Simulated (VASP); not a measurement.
# Al4Ru3 (P-43m) in VASP: single point with PBE

Aim: the single point of Al4Ru3 with PBE.

Program: VASP 6.6.1. These are calculated values, not measurements. Logs are shortened: lines on timing, memory, paths and dates and some standing lists are left out, and cuts for length are marked.

## 1. The cell of the first run

Symmetry: P-43m, No. 215, cubic system. The conventional cell has a = 5.010 Å, b = 5.010 Å, c = 5.010 Å, α = 90.00°, β = 90.00°, γ = 90.00°. Al (site symmetry 3m) has 3 Ru at 2.40 Å and 3 Al at 2.68 Å within 3.2 Å. Ru (site symmetry -42m) has 4 Al at 2.40 Å within 3.2 Å.

The cell was generated, and may not be a known phase.

## 2. Single point, PBE

Input file INCAR:

```
PREC     = Accurate       # precision mode
ENCUT    = 500            # plane-wave cutoff, eV
EDIFF    = 1E-6           # SCF threshold, eV
ISMEAR   = 0              # smearing method
SIGMA    = 0.2            # smearing width, eV
LREAL    = F              # projectors in reciprocal space
LASPH    = T              # aspherical terms in the spheres
NELM     = 120            # most SCF steps
ALGO     = Normal         # electronic algorithm
ISIF     = 2              # what is computed and relaxed
LWAVE    = F              # write WAVECAR
LCHARG   = F              # write CHGCAR
GGA      = PE             # functional
NBANDS   = 36             # bands
GGA_COMPAT= F
```

Input file KPOINTS:

```
regular mesh
0
Gamma
  4 4 4
```

Input file POSCAR:

```
Al4Ru3
1.0
    5.0100549868      0.0000000000      0.0000000000
    0.0000000000      5.0100549868      0.0000000000
    0.0000000000      0.0000000000      5.0100549868
Al Ru
4 3
Direct
    0.3108379107      0.6891620893      0.3108379107
    0.6891620893      0.3108379107      0.3108379107
    0.3108379107      0.3108379107      0.6891620893
    0.6891620893      0.6891620893      0.6891620893
    0.0000000000      0.0000000000      0.5000000000
    0.5000000000      0.0000000000      0.0000000000
    0.0000000000      0.5000000000      0.0000000000
```

Potentials or basis: VASP PAW PBE potentials, release 64 (Al, Ru_pv).

Launch:

```
$ cat potpaw_PBE.64/Al/POTCAR potpaw_PBE.64/Ru_pv/POTCAR > POTCAR
$ mpirun -np 1 vasp_std > vasp.out
```

OUTCAR:

```text
PREC = Accurate
   ENCUT = 500
   EDIFF = 1E-6
   ISMEAR = 0
   LREAL = F
   LASPH = T
   NELM = 120
   ISIF = 2
   GGA = PE

 ion  position               nearest neighbor table
   1  0.311  0.689  0.311-   5 2.40   6 2.40   7 2.40   2 2.68   3 2.68   4 2.68
   2  0.689  0.311  0.311-   5 2.40   6 2.40   7 2.40   1 2.68   3 2.68   4 2.68
   3  0.311  0.311  0.689-   5 2.40   6 2.40   7 2.40   1 2.68   2 2.68   4 2.68
   4  0.689  0.689  0.689-   5 2.40   6 2.40   7 2.40   1 2.68   2 2.68   3 2.68
   5  0.000  0.000  0.500-   1 2.40   2 2.40   3 2.40   4 2.40
   6  0.500  0.000  0.000-   1 2.40   2 2.40   3 2.40   4 2.40
   7  0.000  0.500  0.000-   1 2.40   2 2.40   3 2.40   4 2.40

  LATTYP: Found a simple cubic cell.
 ALAT       =     5.0100549868

  Lattice vectors:

 A1 = (   5.0100549868,   0.0000000000,   0.0000000000)
 A2 = (   0.0000000000,   5.0100549868,   0.0000000000)
 A3 = (   0.0000000000,   0.0000000000,   5.0100549868)

Analysis of symmetry for initial positions (statically):
=====================================================================
 Subroutine PRICEL returns:
 Original cell was already a primitive cell.

 Routine SETGRP: Setting up the symmetry group for a
 simple cubic supercell.

 Subroutine GETGRP returns: Found 24 space group operations
 (whereof 24 operations were pure point group operations)
 out of a pool of 48 trial point group operations.

The static configuration has the point symmetry T_d .

Analysis of symmetry for dynamics (positions and initial velocities):
=====================================================================
 Subroutine PRICEL returns:
 Original cell was already a primitive cell.

 Routine SETGRP: Setting up the symmetry group for a
 simple cubic supercell.

 Subroutine GETGRP returns: Found 24 space group operations
 (whereof 24 operations were pure point group operations)
 out of a pool of 48 trial point group operations.

The dynamic configuration has the point symmetry T_d .

 Subroutine INISYM returns: Found 24 space group operations
 (whereof 24 operations are pure point group operations),
 and found     1 'primitive' translations

----------------------------------------------------------------------------------------

                                     Primitive cell

  volume of cell :     125.7556

  direct lattice vectors                    reciprocal lattice vectors
     5.010054987  0.000000000  0.000000000     0.199598608  0.000000000  0.000000000
     0.000000000  5.010054987  0.000000000     0.000000000  0.199598608  0.000000000
     0.000000000  0.000000000  5.010054987     0.000000000  0.000000000  0.199598608

  length of vectors
     5.010054987  5.010054987  5.010054987     0.199598608  0.199598608  0.199598608

  position of ions in fractional coordinates (direct lattice)
     0.310837911  0.689162089  0.310837911
     0.689162089  0.310837911  0.310837911
     0.310837911  0.310837911  0.689162089
     0.689162089  0.689162089  0.689162089
     0.000000000  0.000000000  0.500000000
     0.500000000  0.000000000  0.000000000
     0.000000000  0.500000000  0.000000000

  ion indices of the primitive-cell ions
   primitive index   ion index
                 1           1
                 2           2
                 3           3
                 4           4
                 5           5
                 6           6
                 7           7

----------------------------------------------------------------------------------------

 KPOINTS: regular mesh

Automatic generation of k-mesh.
 Grid dimensions read from file:
 generate k-points for:    4    4    4

 Generating k-lattice:

  Cartesian coordinates                     Fractional coordinates (reciprocal lattice)
     0.049899652  0.000000000  0.000000000     0.250000000  0.000000000  0.000000000
     0.000000000  0.049899652  0.000000000     0.000000000  0.250000000  0.000000000
     0.000000000  0.000000000  0.049899652     0.000000000  0.000000000  0.250000000

  Length of vectors
     0.049899652  0.049899652  0.049899652

  Shift w.r.t. Gamma in fractional coordinates (k-lattice)
     0.000000000  0.000000000  0.000000000

 Subroutine IBZKPT returns following result:
 ===========================================

 Found     10 irreducible k-points:

 Following reciprocal coordinates:
            Coordinates               Weight
  0.000000  0.000000  0.000000      1.000000
  0.250000  0.000000  0.000000      6.000000
  0.500000  0.000000  0.000000      3.000000
  0.250000  0.250000  0.000000     12.000000
  0.500000  0.250000  0.000000     12.000000
  0.500000  0.500000  0.000000      3.000000
  0.250000  0.250000  0.250000      8.000000
  0.500000  0.250000  0.250000     12.000000
  0.500000  0.500000  0.250000      6.000000
  0.500000  0.500000  0.500000      1.000000
   k-points           NKPTS =     10   k-points in BZ     NKDIM =     10   number of bands    NBANDS=     36
   number of dos      NEDOS =    301   number of ions     NIONS =      7
   total plane-waves  NPLWV =  64000
   dimension x,y,z NGX =    40 NGY =   40 NGZ =   40
   dimension x,y,z NGXF=    80 NGYF=   80 NGZF=   80
   ions per type =               4   3
   NGX,Y,Z   is equivalent  to a cutoff of  13.27, 13.27, 13.27 a.u.
   NGXF,Y,Z  is equivalent  to a cutoff of  26.55, 26.55, 26.55 a.u.
 SYSTEM =  unknown system
   PREC   = accura    normal or accurate (medium, high low for compatibility)
   ISTART =      0    job   : 0-new  1-cont  2-samecut
   ICHARG =      2    charge: 1-file 2-atom 10-const
   ISPIN  =      1    spin polarized calculation?
   LNONCOLLINEAR =      F non collinear calculations
   LSORBIT =      F    spin-orbit coupling
   LASPH  =      T    aspherical Exc in radial PAW
   ENCUT  =  500.0 eV  36.75 Ry    6.06 a.u.   9.13  9.13  9.13*2*pi/ulx,y,z
   NELM   =    120;   NELMIN=  2; NELMDL= -5     # of ELM steps
   EDIFF  = 0.1E-05   stopping-criterion for ELM
   LREAL  =      F    real-space projection
   EDIFFG = 0.1E-04   stopping-criterion for IOM
   NSW    =      0    number of steps for IOM
   IBRION =     -1    ionic relax: 0-MD 1-quasi-New 2-CG
   NFREE  =      0    steps in history (QN), initial steepest desc. (CG)
   ISIF   =      2    stress and relaxation
   ISYM   =      2    0-nonsym 1-usesym 2-fastsym
   POTIM  = 0.5000    time-step for ionic-motion
   TEBEG  =    0.0;   TEEND  =   0.0 temperature during run
   PSTRESS=    0.0 pullay stress
   NELECT =      54.0000    total number of electrons
   NUPDOWN=      -1.0000    fix difference up-down
   EMIN   =  10.00;   EMAX   =-10.00  energy-range for DOS
   EFERMI =   0.00;   METHOD = LEGACY
   ISMEAR =     0;   SIGMA  =   0.20  broadening in eV -4-tet -1-fermi 0-gaus
   EFERMI_NEDOS =   21; number of points for ismear=-14 and -15
   IALGO  =     38    algorithm
   IMIX   =      4    mixing-type and parameters
     AMIX     =   0.40;   BMIX     =  1.00
     AMIX_MAG =   1.60;   BMIX_MAG =  1.00
  volume/ion in A,a.u.               =      17.97       121.23
  Fermi-wavevector in a.u.,A,eV,Ry     =   1.235085  2.333973 20.754810  1.525436
  Thomas-Fermi vector in A             =   2.369749
   LORBIT       =      0    0 simple, 1 ext, 2 COOP (PROOUT), +10 PAW based schemes
   GGA     = PE    functional components
   LHFCALC =     F    Hartree Fock is set to
   AEXX    =    0.0000 exact exchange contribution
   IVDW    =     0    specifies the selected vdW correction
   LEPSILON=     F    determine dielectric tensor
   LRPA    =     F    only Hartree local field effects (RPA)
 non-spin polarized calculation
 Gauss-broadening in eV      SIGMA  =   0.20
  energy-cutoff  :      500.00
  volume of cell :      125.76
 maximum number of plane-waves:      3218
 NGX is ok and might be reduce to    40

 number of electron      53.9999986 magnetization

 Free energy of the ion-electron system (eV)
  ---------------------------------------------------
  ext. energy  EPLUGINS =         0.00000000
  ---------------------------------------------------
  free energy    TOTEN  =       -38.22112181 eV

  energy without entropy =      -38.02718500  energy(sigma->0) =      -38.12415341

 E-fermi :   6.8223     XC(G=0): -10.7688

 val. band max:        6.8132679928   @ k =   0.0000   0.0000   0.0000
 cond. band min:       6.8225147653   @ k =   0.2500   0.2500   0.0000
 fundamental gap:      0.0092467725
 Fermi energy:         6.8223315912

 k-point     1 :       0.0000    0.0000    0.0000
  band No.  band energies     occupation
      1     -34.9096      2.00000
      2     -34.9096      2.00000
      3     -34.9096      2.00000
      4     -34.9010      2.00000
      5     -34.9010      2.00000
      6     -34.9010      2.00000
[... 28 lines left out ...]
     35      10.5557      0.00000
     36      10.5557      0.00000

 k-point     2 :       0.2500    0.0000    0.0000
  band No.  band energies     occupation
      1     -34.9081      2.00000
      2     -34.9081      2.00000
      3     -34.9081      2.00000
      4     -34.9017      2.00000
      5     -34.9017      2.00000
      6     -34.9010      2.00000
[... 28 lines left out ...]
     35      10.6838      0.00000
     36      11.0367      0.00000

 k-point     3 :       0.5000    0.0000    0.0000
  band No.  band energies     occupation
      1     -34.9066      2.00000
      2     -34.9058      2.00000
      3     -34.9058      2.00000
      4     -34.9032      2.00000
      5     -34.9032      2.00000
      6     -34.9011      2.00000
[... 28 lines left out ...]
     35      11.3272      0.00000
     36      12.2147      0.00000

 k-point     4 :       0.2500    0.2500    0.0000
  band No.  band energies     occupation
      1     -34.9132      2.00000
      2     -34.9068      2.00000
      3     -34.9054      2.00000
      4     -34.9037      2.00000
      5     -34.9021      2.00000
      6     -34.8953      2.00000
[... 28 lines left out ...]
     35      10.3216      0.00000
     36      10.6320      0.00000

 k-point     5 :       0.5000    0.2500    0.0000
  band No.  band energies     occupation
      1     -34.9156      2.00000
      2     -34.9052      2.00000
      3     -34.9050      2.00000
      4     -34.9034      2.00000
      5     -34.9031      2.00000
      6     -34.8920      2.00000
[... 28 lines left out ...]
     35      10.8667      0.00000
     36      11.8059      0.00000

 k-point     6 :       0.5000    0.5000    0.0000
  band No.  band energies     occupation
      1     -34.9203      2.00000
      2     -34.9047      2.00000
      3     -34.9047      2.00000
      4     -34.9028      2.00000
      5     -34.9028      2.00000
      6     -34.8874      2.00000
[... 28 lines left out ...]
     35      11.4152      0.00000
     36      11.5461      0.00000

 k-point     7 :       0.2500    0.2500    0.2500
  band No.  band energies     occupation
      1     -34.9142      2.00000
      2     -34.9117      2.00000
      3     -34.9117      2.00000
      4     -34.8967      2.00000
      5     -34.8967      2.00000
      6     -34.8942      2.00000
[... 28 lines left out ...]
     35      11.6585      0.00000
     36      12.4053      0.00000

 k-point     8 :       0.5000    0.2500    0.2500
  band No.  band energies     occupation
      1     -34.9161      2.00000
      2     -34.9148      2.00000
      3     -34.9124      2.00000
      4     -34.8959      2.00000
      5     -34.8928      2.00000
      6     -34.8915      2.00000
[... 28 lines left out ...]
     35      11.8838      0.00000
     36      11.9420      0.00000

 k-point     9 :       0.5000    0.5000    0.2500
  band No.  band energies     occupation
      1     -34.9203      2.00000
      2     -34.9154      2.00000
      3     -34.9154      2.00000
      4     -34.8922      2.00000
      5     -34.8922      2.00000
      6     -34.8874      2.00000
[... 28 lines left out ...]
     35      11.9994      0.00000
     36      12.0248      0.00000

 k-point    10 :       0.5000    0.5000    0.5000
  band No.  band energies     occupation
      1     -34.9202      2.00000
      2     -34.9202      2.00000
      3     -34.9202      2.00000
      4     -34.8874      2.00000
      5     -34.8874      2.00000
      6     -34.8874      2.00000
[... 28 lines left out ...]
     35      12.9813      0.00000
     36      13.2483      0.00000

------------------------ aborting loop because EDIFF is reached ----------------------------------------

  FORCE on cell =-STRESS in cart. coord.  units (eV):
  Direction    XX          YY          ZZ          XY          YZ          ZX
  --------------------------------------------------------------------------------------
  -------------------------------------------------------------------------------------
  Total       -0.0036543     -0.0036543     -0.0036543      0.0000000      0.0000000      0.0000000
  in kB       -0.0465570     -0.0465570     -0.0465570      0.0000000      0.0000000      0.0000000
  external PRESSURE =      -0.0465570 kB  Pullay stress =       0.0000000 kB

 VOLUME and BASIS-vectors are now :
 -----------------------------------------------------------------------------
  energy-cutoff  :      500.00
  volume of cell :      125.76
      direct lattice vectors                 reciprocal lattice vectors
     5.010054987  0.000000000  0.000000000     0.199598608  0.000000000  0.000000000
     0.000000000  5.010054987  0.000000000     0.000000000  0.199598608  0.000000000
     0.000000000  0.000000000  5.010054987     0.000000000  0.000000000  0.199598608

 POSITION                                       TOTAL-FORCE (eV/Angst)
 -----------------------------------------------------------------------------------
      1.55732      3.45274      1.55732         0.008076     -0.008076      0.008076
      3.45274      1.55732      1.55732        -0.008076      0.008076      0.008076
      1.55732      1.55732      3.45274         0.008076      0.008076     -0.008076
      3.45274      3.45274      3.45274        -0.008076     -0.008076     -0.008076
      0.00000      0.00000      2.50503         0.000000      0.000000      0.000000
      2.50503      0.00000      0.00000         0.000000      0.000000     -0.000000
      0.00000      2.50503      0.00000         0.000000      0.000000     -0.000000
 -----------------------------------------------------------------------------------
    total drift:                                0.000000      0.000000      0.000000

  FREE ENERGIE OF THE ION-ELECTRON SYSTEM (eV)
  ---------------------------------------------------
  free  energy   TOTEN  =       -38.2211218122 eV

  energy  without entropy=      -38.0271850033  energy(sigma->0) =      -38.12415341
```

Wall time 26 s (1 thread of Intel Xeon 8481C, shared host); peak memory 0.25 GiB.

Results:

| Item | Value |
| --- | --- |
| Free energy | -38.2211 eV |
| Pressure | 0.0 GPa |
| Largest force | 0.014 eV/Å |
| Band gap on the k mesh | zero (bands 27 and 28 overlap by 0.14 eV) |

Forces in eV/Å, atoms in the order of the input:
```
Al   0.008 -0.008  0.008
Al  -0.008  0.008  0.008
Al   0.008  0.008 -0.008
Al  -0.008 -0.008 -0.008
Ru   0.000  0.000  0.000
Ru   0.000  0.000  0.000
Ru   0.000  0.000  0.000
```
